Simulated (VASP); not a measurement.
# Tl3SbOs (P6_3/mmc) in VASP: further runs

The runs below take Tl3SbOs through single point, with PBE.

Program: VASP 6.6.1. These are calculated values, not measurements. Logs are shortened: lines on timing, memory, paths and dates and some standing lists are left out, and cuts for length are marked.

### Step 1. The cell of the first run

The structure is hexagonal, space group P6_3/mmc (No. 194). The conventional cell has a = 7.066 Å, b = 7.066 Å, c = 6.037 Å, α = 90.00°, β = 90.00°, γ = 120.00°. Within 3.1 Å of Tl (site symmetry mm2) lie 2 Os at 2.34 Å and 2 Tl at 3.10 Å. Within 4.7 Å of Sb (site symmetry -6m2) lie 12 Tl at 3.54 to 3.79 Å and 6 Os at 4.35 Å. Within 3.1 Å of Os (site symmetry -3m) lie 6 Tl at 2.34 Å and 2 Os at 3.02 Å.

### Step 2. Single point, PBE

INCAR reads:

```
SYSTEM = Tl3SbOs
ALGO = Fast
EDIFF = 1E-7
ENCUT = 520
GGA = PE
ISIF = 2
ISMEAR = 0
LASPH = .True.
LCHARG = .False.
LREAL = .False.
LWAVE = .False.
NBANDS = 63
NELM = 80
PREC = Accurate
SIGMA = 0.1
```

KPOINTS reads:

```
k-points
0
Gamma
  3 3 4
  0 0 0
```

POSCAR reads:

```
Tl3SbOs
1.0
    7.0664032493      0.0000000000      0.0000000000
   -3.5332016246      6.1196847273      0.0000000000
    0.0000000000      0.0000000000      6.0371935398
Tl Sb Os
6 2 2
Direct
    0.1460000000      0.2919999999      0.2500000000
    0.8540000000      0.1460000000      0.7500000000
    0.8540000000      0.7080000001      0.7500000000
    0.1460000000      0.8540000000      0.2500000000
    0.7080000001      0.8540000000      0.2500000000
    0.2919999999      0.1460000000      0.7500000000
    0.3333333333      0.6666666667      0.7500000000
    0.6666666667      0.3333333333      0.2500000000
    0.0000000000      0.0000000000      0.5000000000
    0.0000000000      0.0000000000      0.0000000000
```

Potentials or basis: VASP PAW PBE potentials, release 64 (Tl_d, Sb, Os).

The run is started by

```
$ cat potpaw_PBE.64/Tl_d/POTCAR potpaw_PBE.64/Sb/POTCAR potpaw_PBE.64/Os/POTCAR > POTCAR
$ mpirun -np 1 vasp_std > vasp.out
```

OUTCAR:

```text
SYSTEM = Tl3SbOs
   EDIFF = 1E-7
   ENCUT = 520
   GGA = PE
   ISIF = 2
   ISMEAR = 0
   LASPH = .True.
   LREAL = .False.
   NELM = 80
   PREC = Accurate

 ion  position               nearest neighbor table
   1  0.146  0.292  0.250-   9 2.34  10 2.34   4 3.10   5 3.10   6 3.51   6 3.51   2 3.51   2 3.51
                             8 3.54   8 3.54   7 3.79   7 3.79   4 3.97   5 3.97
   2  0.854  0.146  0.750-   9 2.34  10 2.34   3 3.10   6 3.10   5 3.51   5 3.51   1 3.51   1 3.51
                             7 3.54   7 3.54   8 3.79   8 3.79   3 3.97   6 3.97
   3  0.854  0.708  0.750-   9 2.34  10 2.34   2 3.10   6 3.10   5 3.51   5 3.51   4 3.51   4 3.51
                             7 3.54   7 3.54   8 3.79   8 3.79   2 3.97   6 3.97
   4  0.146  0.854  0.250-   9 2.34  10 2.34   1 3.10   5 3.10   6 3.51   6 3.51   3 3.51   3 3.51
                             8 3.54   8 3.54   7 3.79   7 3.79   1 3.97   5 3.97
   5  0.708  0.854  0.250-   9 2.34  10 2.34   4 3.10   1 3.10   3 3.51   3 3.51   2 3.51   2 3.51
                             8 3.54   8 3.54   7 3.79   7 3.79   4 3.97   1 3.97
   6  0.292  0.146  0.750-   9 2.34  10 2.34   2 3.10   3 3.10   1 3.51   1 3.51   4 3.51   4 3.51
                             7 3.54   7 3.54   8 3.79   8 3.79   2 3.97   3 3.97
   7  0.333  0.667  0.750-   6 3.54   3 3.54   6 3.54   3 3.54   2 3.54   2 3.54   4 3.79   4 3.79
                             1 3.79   1 3.79   5 3.79   5 3.79
   8  0.667  0.333  0.250-   5 3.54   1 3.54   5 3.54   1 3.54   4 3.54   4 3.54   2 3.79   2 3.79
                             3 3.79   3 3.79   6 3.79   6 3.79
   9  0.000  0.000  0.500-   1 2.34   3 2.34   5 2.34   6 2.34   2 2.34   4 2.34  10 3.02  10 3.02

  10  0.000  0.000  0.000-   1 2.34   3 2.34   5 2.34   6 2.34   2 2.34   4 2.34   9 3.02   9 3.02

  LATTYP: Found a hexagonal cell.
 ALAT       =     7.0664032493
 C/A-ratio  =     0.8543516874

  Lattice vectors:

 A1 = (   7.0664032493,   0.0000000000,   0.0000000000)
 A2 = (  -3.5332016246,   6.1196847273,   0.0000000000)
 A3 = (   0.0000000000,   0.0000000000,   6.0371935398)

Analysis of symmetry for initial positions (statically):
=====================================================================
 Subroutine PRICEL returns:
 Original cell was already a primitive cell.

 Routine SETGRP: Setting up the symmetry group for a
 hexagonal supercell.

 Subroutine GETGRP returns: Found 24 space group operations
 (whereof 12 operations were pure point group operations)
 out of a pool of 24 trial point group operations.

The static configuration has the point symmetry D_3d.
 The point group associated with its full space group is D_6h.

Analysis of symmetry for dynamics (positions and initial velocities):
=====================================================================
 Subroutine PRICEL returns:
 Original cell was already a primitive cell.

 Routine SETGRP: Setting up the symmetry group for a
 hexagonal supercell.

 Subroutine GETGRP returns: Found 24 space group operations
 (whereof 12 operations were pure point group operations)
 out of a pool of 24 trial point group operations.

The dynamic configuration has the point symmetry D_3d.
 The point group associated with its full space group is D_6h.

 Subroutine INISYM returns: Found 24 space group operations
 (whereof 12 operations are pure point group operations),
 and found     1 'primitive' translations

----------------------------------------------------------------------------------------

                                     Primitive cell

  volume of cell :     261.0734

  direct lattice vectors                    reciprocal lattice vectors
     7.066403249  0.000000000  0.000000000     0.141514709  0.081703555  0.000000000
    -3.533201625  6.119684727  0.000000000     0.000000000  0.163407111  0.000000000
     0.000000000  0.000000000  6.037193540     0.000000000  0.000000000  0.165639878

  length of vectors
     7.066403249  7.066403249  6.037193540     0.163407111  0.163407111  0.165639878

  position of ions in fractional coordinates (direct lattice)
     0.146000000  0.292000000  0.250000000
     0.854000000  0.146000000  0.750000000
     0.854000000  0.708000000  0.750000000
     0.146000000  0.854000000  0.250000000
     0.708000000  0.854000000  0.250000000
     0.292000000  0.146000000  0.750000000
     0.333333333  0.666666667  0.750000000
     0.666666667  0.333333333  0.250000000
     0.000000000  0.000000000  0.500000000
     0.000000000  0.000000000  0.000000000

  ion indices of the primitive-cell ions
   primitive index   ion index
                 1           1
                 2           2
                 3           3
                 4           4
                 5           5
                 6           6
                 7           7
                 8           8
                 9           9
                10          10

----------------------------------------------------------------------------------------

 KPOINTS: k-points

Automatic generation of k-mesh.
 Grid dimensions read from file:
 generate k-points for:    3    3    4

 Generating k-lattice:

  Cartesian coordinates                     Fractional coordinates (reciprocal lattice)
     0.047171570  0.027234518  0.000000000     0.333333333  0.000000000  0.000000000
     0.000000000  0.054469037  0.000000000     0.000000000  0.333333333  0.000000000
     0.000000000  0.000000000  0.041409969     0.000000000  0.000000000  0.250000000

  Length of vectors
     0.054469037  0.054469037  0.041409969

  Shift w.r.t. Gamma in fractional coordinates (k-lattice)
     0.000000000  0.000000000  0.000000000

 Subroutine IBZKPT returns following result:
 ===========================================

 Found      9 irreducible k-points:

 Following reciprocal coordinates:
            Coordinates               Weight
  0.000000  0.000000  0.000000      1.000000
  0.333333  0.000000  0.000000      6.000000
  0.333333  0.333333  0.000000      2.000000
  0.000000  0.000000  0.250000      2.000000
  0.333333  0.000000  0.250000     12.000000
  0.333333  0.333333  0.250000      4.000000
  0.000000  0.000000  0.500000      1.000000
  0.333333  0.000000  0.500000      6.000000
  0.333333  0.333333  0.500000      2.000000
   k-points           NKPTS =      9   k-points in BZ     NKDIM =      9   number of bands    NBANDS=     63
   number of dos      NEDOS =    301   number of ions     NIONS =     10
   total plane-waves  NPLWV = 139968
   dimension x,y,z NGX =    54 NGY =   54 NGZ =   48
   dimension x,y,z NGXF=   108 NGYF=  108 NGZF=   96
   ions per type =               6   2   2
   NGX,Y,Z   is equivalent  to a cutoff of  12.70, 12.70, 13.22 a.u.
   NGXF,Y,Z  is equivalent  to a cutoff of  25.41, 25.41, 26.44 a.u.
 SYSTEM =  Tl3SbOs
   PREC   = accura    normal or accurate (medium, high low for compatibility)
   ISTART =      0    job   : 0-new  1-cont  2-samecut
   ICHARG =      2    charge: 1-file 2-atom 10-const
   ISPIN  =      1    spin polarized calculation?
   LNONCOLLINEAR =      F non collinear calculations
   LSORBIT =      F    spin-orbit coupling
   LASPH  =      T    aspherical Exc in radial PAW
   ENCUT  =  520.0 eV  38.22 Ry    6.18 a.u.  13.14 13.14 11.23*2*pi/ulx,y,z
   NELM   =     80;   NELMIN=  2; NELMDL= -5     # of ELM steps
   EDIFF  = 0.1E-06   stopping-criterion for ELM
   LREAL  =      F    real-space projection
   EDIFFG = 0.1E-05   stopping-criterion for IOM
   NSW    =      0    number of steps for IOM
   IBRION =     -1    ionic relax: 0-MD 1-quasi-New 2-CG
   NFREE  =      0    steps in history (QN), initial steepest desc. (CG)
   ISIF   =      2    stress and relaxation
   ISYM   =      2    0-nonsym 1-usesym 2-fastsym
   POTIM  = 0.5000    time-step for ionic-motion
   TEBEG  =    0.0;   TEEND  =   0.0 temperature during run
   PSTRESS=    0.0 pullay stress
   NELECT =     104.0000    total number of electrons
   NUPDOWN=      -1.0000    fix difference up-down
   EMIN   =  10.00;   EMAX   =-10.00  energy-range for DOS
   EFERMI =   0.00;   METHOD = LEGACY
   ISMEAR =     0;   SIGMA  =   0.10  broadening in eV -4-tet -1-fermi 0-gaus
   EFERMI_NEDOS =   21; number of points for ismear=-14 and -15
   IALGO  =     68    algorithm
   IMIX   =      4    mixing-type and parameters
     AMIX     =   0.40;   BMIX     =  1.00
     AMIX_MAG =   1.60;   BMIX_MAG =  1.00
  volume/ion in A,a.u.               =      26.11       176.18
  Fermi-wavevector in a.u.,A,eV,Ry     =   1.204569  2.276306 19.741876  1.450987
  Thomas-Fermi vector in A             =   2.340291
   LORBIT       =      0    0 simple, 1 ext, 2 COOP (PROOUT), +10 PAW based schemes
   GGA     = PE    functional components
   LHFCALC =     F    Hartree Fock is set to
   AEXX    =    0.0000 exact exchange contribution
   IVDW    =     0    specifies the selected vdW correction
   LEPSILON=     F    determine dielectric tensor
   LRPA    =     F    only Hartree local field effects (RPA)
 non-spin polarized calculation
 RMM-DIIS sequential band-by-band and
 Gauss-broadening in eV      SIGMA  =   0.10
  energy-cutoff  :      520.00
  volume of cell :      261.07
 maximum number of plane-waves:      7053
 NGX is ok and might be reduce to    54

 number of electron     104.0000010 magnetization

 Free energy of the ion-electron system (eV)
  ---------------------------------------------------
  ext. energy  EPLUGINS =         0.00000000
  ---------------------------------------------------
  free energy    TOTEN  =       -21.98460776 eV

  energy without entropy =      -21.94265638  energy(sigma->0) =      -21.96363207

 E-fermi :   6.5451     XC(G=0): -10.2552

 val. band max:        6.5123240317   @ k =   0.3333   0.0000   0.2500
 cond. band min:       6.5935620728   @ k =   0.3333   0.0000   0.0000
 fundamental gap:      0.0812380411
 Fermi energy:         6.5451380173

 k-point     1 :       0.0000    0.0000    0.0000
  band No.  band energies     occupation
      1      -7.0060      2.00000
      2      -6.2152      2.00000
      3      -6.1471      2.00000
      4      -6.1471      2.00000
      5      -6.1130      2.00000
      6      -6.1130      2.00000
[... 55 lines left out ...]
     62      10.5528      0.00000
     63      11.2246      0.00000

 k-point     2 :       0.3333    0.0000    0.0000
  band No.  band energies     occupation
      1      -6.9740      2.00000
      2      -6.2017      2.00000
      3      -6.1605      2.00000
      4      -6.1459      2.00000
      5      -6.1049      2.00000
      6      -6.0719      2.00000
[... 55 lines left out ...]
     62      10.4913      0.00000
     63      10.5945      0.00000

 k-point     3 :       0.3333    0.3333    0.0000
  band No.  band energies     occupation
      1      -6.9573      2.00000
      2      -6.1937      2.00000
      3      -6.1570      2.00000
      4      -6.1570      2.00000
      5      -6.0764      2.00000
      6      -6.0764      2.00000
[... 385 lines left out ...]
     62      10.5873      0.00000
     63      11.3193      0.00000

 k-point     9 :       0.3333    0.3333    0.5000
  band No.  band energies     occupation
      1      -6.4525      2.00000
      2      -6.4525      2.00000
      3      -6.0152      2.00000
      4      -6.0152      2.00000
      5      -6.0106      2.00000
      6      -6.0106      2.00000
[... 55 lines left out ...]
     62      10.1022      0.00000
     63      10.8391      0.00000

------------------------ aborting loop because EDIFF is reached ----------------------------------------

  FORCE on cell =-STRESS in cart. coord.  units (eV):
  Direction    XX          YY          ZZ          XY          YZ          ZX
  --------------------------------------------------------------------------------------
  -------------------------------------------------------------------------------------
  Total       57.0315460     57.0315460     72.5017123      0.0000000      0.0000000     -0.0000000
  in kB      349.9960656    349.9960656    444.9347041      0.0000000      0.0000000     -0.0000000
  external PRESSURE =     381.6422785 kB  Pullay stress =       0.0000000 kB

 VOLUME and BASIS-vectors are now :
 -----------------------------------------------------------------------------
  energy-cutoff  :      520.00
  volume of cell :      261.07
      direct lattice vectors                 reciprocal lattice vectors
     7.066403249  0.000000000  0.000000000     0.141514709  0.081703555  0.000000000
    -3.533201625  6.119684727  0.000000000     0.000000000  0.163407111  0.000000000
     0.000000000  0.000000000  6.037193540     0.000000000  0.000000000  0.165639878

 POSITION                                       TOTAL-FORCE (eV/Angst)
 -----------------------------------------------------------------------------------
      0.00000      1.78695      1.50930         0.000000     11.828468     -0.000000
      5.51886      0.89347      4.52790       -10.243754      5.914234      0.000000
      3.53320      4.33274      4.52790        -0.000000    -11.828468      0.000000
     -1.98566      5.22621      1.50930        10.243754     -5.914234      0.000000
      1.98566      5.22621      1.50930       -10.243754     -5.914234      0.000000
      1.54754      0.89347      4.52790        10.243754      5.914234     -0.000000
     -0.00000      4.07979      4.52790         0.000000      0.000000     -0.000000
      3.53320      2.03989      1.50930        -0.000000      0.000000      0.000000
      0.00000      0.00000      3.01860         0.000000      0.000000      0.000000
      0.00000      0.00000      0.00000        -0.000000      0.000000      0.000000
 -----------------------------------------------------------------------------------
    total drift:                               -0.000000      0.000000     -0.000000

  FREE ENERGIE OF THE ION-ELECTRON SYSTEM (eV)
  ---------------------------------------------------
  free  energy   TOTEN  =       -21.9846077604 eV

  energy  without entropy=      -21.9426563756  energy(sigma->0) =      -21.96363207
```

It took 2.4 min on 1 thread of Intel Xeon 6975P-C (Granite Rapids), shared host; peak memory 0.42 GiB.

Results:

| Property | Result |
| --- | --- |
| Free energy | -21.9846 eV |
| Pressure | 38.2 GPa |
| Largest force | 11.828 eV/Å |
| Band gap on the k mesh | zero (bands 52 and 53 overlap by 0.74 eV) |

Forces on the atoms (eV/Å):
```
Tl    0.000  11.828   0.000
Tl  -10.244   5.914   0.000
Tl    0.000 -11.828   0.000
Tl   10.244  -5.914   0.000
Tl  -10.244  -5.914   0.000
Tl   10.244   5.914   0.000
Sb    0.000   0.000   0.000
Sb    0.000   0.000   0.000
Os    0.000   0.000   0.000
Os    0.000   0.000   0.000
```

Caveat: the stress differs along the axes, from 35 to 44 GPa; spin-orbit coupling is left out, which moves the levels of the heavy elements; forces of over 1 eV/Å act on the atoms, so gaps and moduli don't describe the material at rest.

### Step 3. Single point, PBE

This run uses another cell than the first one, of 28.38 Å³/atom.

INCAR reads:

```
PREC = Accurate
ENCUT = 520
EDIFF = 1E-7
ISMEAR = 0
SIGMA = 0.1
LREAL = False
LASPH = True
NELM = 60
ALGO = Fast
ISIF = 2
LWAVE = False
LCHARG = False
GGA = PE
NBANDS = 63
```

KPOINTS reads:

```
regular mesh
0
Gamma
  3 3 4
```

POSCAR reads:

```
Tl3SbOs
1.0
    8.2105706421      0.0000000000      0.0000000000
   -4.1052853210      7.1105627556      0.0000000000
    0.0000000000      0.0000000000      4.8614089658
Tl Sb Os
6 2 2
Direct
    0.1853815243      0.3707630485      0.2500000000
    0.8146184757      0.1853815243      0.7500000000
    0.8146184757      0.6292369515      0.7500000000
    0.1853815243      0.8146184757      0.2500000000
    0.6292369515      0.8146184757      0.2500000000
    0.3707630485      0.1853815243      0.7500000000
    0.3333333333      0.6666666667      0.7500000000
    0.6666666667      0.3333333333      0.2500000000
    0.0000000000      0.0000000000      0.5000000000
    0.0000000000      0.0000000000      0.0000000000
```

Potentials or basis: VASP PAW PBE potentials, release 64 (Tl_d, Sb, Os).

The run is started by

```
$ cat potpaw_PBE.64/Tl_d/POTCAR potpaw_PBE.64/Sb/POTCAR potpaw_PBE.64/Os/POTCAR > POTCAR
$ mpirun -np 1 vasp_std > vasp.out
```

Wall time 1.7 min (1 thread of Intel Xeon 6975P-C (Granite Rapids), shared host); peak memory 0.43 GiB.

Results (log left out):

```yaml
Free_energy: -39.6393 eV
Pressure: 0.2 GPa
Largest_force: 0.014 eV/Å
Band_gap_on_the_k_mesh: zero (bands 52 and 53 overlap by 1.72 eV)
```

Forces on the atoms (eV/Å):
```
Tl   0.000  0.014  0.000
Tl  -0.012  0.007  0.000
Tl   0.000 -0.014  0.000
Tl   0.012 -0.007  0.000
Tl  -0.012 -0.007  0.000
Tl   0.012  0.007  0.000
Sb   0.000  0.000  0.000
Sb   0.000  0.000  0.000
Os   0.000  0.000  0.000
Os   0.000  0.000  0.000
```

Stress tensor (GPa, compression positive):
```
 0.30  0.00  0.00
 0.00  0.30  0.00
 0.00  0.00 -0.11
```

Levels at points of the mesh, in eV from the Fermi level:
```
           k point  band 49  band 50  band 51  band 52  band 53  band 54  band 55  band 56
(0.00, 0.00, 0.00)    -0.52    -0.52     0.22     0.64     0.64     1.08     1.61     1.61
(0.00, 0.00, 0.50)    -1.55    -1.55    -0.82    -0.82    -0.82    -0.82     2.32     2.32
```

Caveat: spin-orbit coupling is left out, which moves the levels of the heavy elements.

The gap in the log of VASP goes by the Fermi energy; the results here count the filled bands.